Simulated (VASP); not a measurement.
The system is CrO2.

```
Cr O
1.0
     4.47134    0.00000    0.00000
     0.00000    4.47134    0.00000
     0.00000    0.00000    2.99518
Cr O
2 4
Direct
  0.00000 0.50000 0.23845
  0.50000 0.00000 0.76155
  0.70171 0.20171 0.25362
  0.29829 0.79829 0.25362
  0.20171 0.29829 0.74638
  0.79829 0.70171 0.74638
```

* Program: VASP 6.6.1
* Task: relaxation of the atoms
* Functional: LDA
* Potentials or basis: VASP PAW LDA potentials, release 64 (Cr_pv, O)
* Cutoff: 520 eV
* k mesh: 6 × 6 × 9
* Occupations: fermi-dirac, width 0.1 eV
* Spin: collinear spin, ferromagnetic start
* Starting moments: [3.0, 3.0, 0.0, 0.0, 0.0, 0.0] μB
* Hubbard terms: Cr d U = 3.0 eV

At the start: pressure -17.5 GPa; volume 9.98 Å³/atom.

Problem. Where does the relaxation end?

Solution. Over 6 steps the energy falls by 7.1 meV/atom at a fixed cell; space group P-42_1m (No. 113, to 0.1 Å) before, P4_2/mnm (No. 136, to 0.1 Å); moment 4.00 μB per cell.

Step by step:
```
step  energy change (eV)  largest force (eV/Å)  pressure (GPa)
   1              0.0000                0.5059          -17.52
   2             -0.0358                0.1725          -17.33
   3             -0.0397                0.1418          -17.09
   4             -0.0417                0.0740          -17.14
   5             -0.0427                0.0309          -17.18
   6             -0.0428                0.0038          -17.19
```

Final structure:
```cif
data_structure
_symmetry_space_group_name_H-M 'P 1'
_symmetry_Int_Tables_number 1
_cell_length_a 4.4713
_cell_length_b 4.4713
_cell_length_c 2.9952
_cell_angle_alpha 90.000
_cell_angle_beta 90.000
_cell_angle_gamma 90.000
_cell_volume 59.88
loop_
_atom_site_label
_atom_site_type_symbol
_atom_site_fract_x
_atom_site_fract_y
_atom_site_fract_z
_atom_site_occupancy
Cr1 Cr 0.00000 0.50000 0.24994 1
Cr2 Cr 0.50000 0.00000 0.75006 1
O1 O 0.69652 0.19652 0.24994 1
O2 O 0.30348 0.80348 0.24994 1
O3 O 0.19652 0.30348 0.75006 1
O4 O 0.80348 0.69652 0.75006 1
```

Caveat: the run started ferromagnetic, and an antiferromagnetic order may lie lower in energy.

The LDA+U relaxation behind this (6 atoms in its input) took 3 min (wall time) on 4 MPI ranks of Intel Xeon Platinum 8488C (Sapphire Rapids). Command: `mpirun -np 4 vasp_std > vasp.out`. The host was shared with other jobs, which can slow a run.
